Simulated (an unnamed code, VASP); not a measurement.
TlCl: VASP beside the unnamed code

```xyz
2
Lattice="3.6939 -0.0092 -0.0092 -0.0092 3.6939 -0.0092 -0.0092 -0.0092 3.6939" Properties=species:S:1:pos:R:3 pbc="T T T"
Tl    0.0000    0.0000    0.0000
Cl    1.8377    1.8377    1.8377
```

Change from the starting cell: equal xy, yz and zx engineering shears of -0.5 %.

Alike in both runs: functional LDA; k mesh 6 × 6 × 6; non-collinear spin, spin-orbit coupling.

The unnamed code relaxed the structure, and its values are those at the end. VASP's run is a single point on that final structure, the one shown.

```csv
,VASP,unnamed code
version,VASP 6.6.1,unnamed code
potentials or method,"VASP PAW LDA potentials, release 64 (Tl_d, Cl), cutoff 500 eV",all-electron LAPW
occupations,"gaussian, width 0.01 eV",fixed
```

|  | VASP | unnamed code | unnamed code less VASP |
| --- | --- | --- | --- |
| pressure (GPa) | -0.2 | -0.2 | -0.07 |

LDA's correlation is that of Perdew and Zunger in VASP and of Perdew and Wang (1992) in the unnamed code. The unnamed code ran all-electron here, and VASP with PAW potentials.

Cost of the runs:

- unnamed code: 125 s of wall time on 1 thread of an Arm Neoverse V2, started by `dft run input.yaml --threads 1 --pin off --max-ram 3072MiB --backend cpu --events-out ev --progress --plain --runs-dir out`.

Each run was timed once on a host shared with other jobs, which can slow it. The unnamed code's time covers its whole relaxation. The unnamed code was a development build. These times show the scale of the cost.
